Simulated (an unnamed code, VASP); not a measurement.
# Two plane-wave programs on KCl

The input POSCAR:

```
KCl
1.0
    3.6550447693      0.0000000000      0.0000000000
    0.0000000000      3.6550447693      0.0000000000
    0.0000000000      0.0000000000      3.8080688468
K Cl
1 1
Direct
    0.0000000000      0.0000000000      0.0000000000
    0.5000000000      0.5000000000      0.5000000000
```

INCAR.step1

```
  PREC = Accurate
  ENCUT = 520
  EDIFF = 1E-5
  ISMEAR = 0
  SIGMA = 0.01
  LREAL = F
  LASPH = T
  NELM = 80
  ALGO = Normal
  ISIF = 2
  LWAVE = T
  NBANDS = 15
  GGA = PE
  KPAR = 4
```

Contents of INCAR.step2:

```
  PREC = Accurate
  ENCUT = 520
  EDIFF = 1E-6
  ISMEAR = 0
  SIGMA = 0.01
  LREAL = F
  LASPH = T
  NELM = 80
  ALGO = Normal
  ISIF = 2
  LWAVE = F
  LCHARG = T
  GGA = PE
  LHFCALC = T
  HFSCREEN = 0.2079
  PRECFOCK = Normal
  LVHAR = T
  NBANDS = 15
  ISTART = 1
  KPAR = 4
```

KPOINTS

```
regular mesh
0
Gamma
  6 6 6
```

Input for the unnamed code:

```yaml
crystal:
  lattice:
    - [3.6550447693, 0.0, 0.0]
    - [0.0, 3.6550447693, 0.0]
    - [0.0, 0.0, 3.8080688468]
  atoms:
    - { symbol: K, position: [0.0, 0.0, 0.0] }
    - { symbol: Cl, position: [0.5, 0.5, 0.5] }
kpoints:
  mp_grid: { grid: [6, 6, 6] }
  band_path:
    path:
      - [0.0, 0.0, 0.0]
      - [0.0, 0.5, 0.0]
      - [0.5, 0.5, 0.0]
      - [0.5, 0.5, 0.5]
      - [0.0, 0.5, 0.5]
    npoints: 1
hamiltonian:
  xc: hse06
scf:
  occupations: { method: fixed }
  n_extra_bands: 4
output:
  forces: true
  stress: true
  eigenvalues: true
```

Change from the starting cell: epitaxial_xy strain -3.1%.

Alike in both runs: task single point; functional HSE06; k mesh 6 × 6 × 6; no spin polarisation.

|  | VASP | unnamed code |
| --- | --- | --- |
| version | VASP 6.6.1 | unnamed code |
| potentials or method | VASP PAW PBE potentials, release 64 (K_sv, Cl) | plane waves, PAW |
| plane-wave cutoff (eV) | 520 | 420 |
| occupations | gaussian, width 0.01 eV | fixed |
| valence electrons in the cell | 16 | 16 |

|  | VASP | unnamed code | unnamed code less VASP |
| --- | --- | --- | --- |
| gap on the k mesh at the Fermi level (eV) | 6.52 | 6.52 | +0.002 |
| pressure (GPa) | 2.0 | 2.0 | -0.05 |
| traceless stress, the component that is largest in VASP (GPa) | -1.36 | -1.36 | -0.006 |

The unnamed code's warnings: stress exchange threshold loose, stress scf threshold loose.

Time and hardware:

|  | unnamed code | VASP |
| --- | --- | --- |
| wall time | 24 s | not given |
| run on | 4 threads | 4 cores (one MPI rank each) |
| processor | Arm Neoverse V1 | Intel Xeon Platinum 8259CL (Skylake/Cascade Lake) |
| launch command | `dft run input.yaml --threads 4 --pin off --max-ram 4608MiB --backend cpu --events-out ev --progress --plain --runs-dir out` | `mpirun -np 4 vasp_std > vasp.out` |

Each run was timed once on a host shared with other jobs, which can slow it. A time includes anything else that the run computed. The unnamed code was a development build. These times show the scale of the cost.
